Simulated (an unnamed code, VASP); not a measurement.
**Two plane-wave programs on C**

```xyz
24
Lattice="2.4589 0.0000 0.0000 0.0000 11.2249 0.0000 0.0000 0.0000 26.9701" Properties=species:S:1:pos:R:3 pbc="T T T"
C     1.2295   10.1447    8.1097
C     1.2295    0.1134    8.8821
C     0.0000    0.6433    9.3772
C     1.2295    8.9720    8.9134
C     0.0000    8.4553    9.4223
C     0.0000    1.4224   10.5707
C     1.2295    1.7023   11.2267
C     0.0000    7.7072   10.6355
C     1.2295    7.4444   11.2984
C     1.2295    2.0257   12.6108
C     0.0000    2.0700   13.3213
C     1.2295    7.1568   12.6905
C     0.0000    7.1306   13.4018
C     0.0000    1.9197   14.7346
C     1.2295    1.7362   15.4212
C     0.0000    7.3169   14.8109
C     1.2295    7.5178   15.4925
C     1.2295    1.1580   16.7195
C     0.0000    0.7975   17.3279
C     1.2295    8.1291   16.7757
C     0.0000    8.5051   17.3746
C     0.0000   -0.0661   18.4641
C     1.2295   -0.9417   18.8301
C     0.0000    9.3986   18.4874
```

Alike in both runs: functional PBEsol; k mesh 14 × 3 × 1; occupations gaussian, width 0.1 eV; no spin polarisation.

The unnamed code relaxed the structure, and its values are those at the end. VASP's run is a single point on that final structure, the one shown.

|  | VASP | unnamed code |
| --- | --- | --- |
| version | VASP 6.6.1 | unnamed code |
| potentials or method | VASP PAW PBE potentials, release 64 (C), cutoff 520 eV | scalar-relativistic, plane waves, PAW |
| valence electrons in the cell | 96 | 96 |

```tsv
	VASP	unnamed code	unnamed code less VASP
gap on the k mesh at the Fermi level (eV)	none	none	-
rms of the force components (eV/Å)	0.013	0.001	-0.0122
```

VASP's potentials were made for PBE, not for PBEsol. A gap of «none» marks a metal or a gap that the smearing closes. The unnamed code's warnings: xc potential rough in thin density.

How long it took:

- unnamed code: 21 min of wall time on 2 threads of an Intel Xeon Platinum 8488C (Sapphire Rapids), started by `dft run input.yaml --threads 2 --pin off --max-ram 5120MiB --backend cpu --events-out ev --progress --plain --runs-dir out`.

Each run was timed once on a shared host, so it is rough. The unnamed code's time covers its whole relaxation, of 26 steps. The unnamed code was a development build.
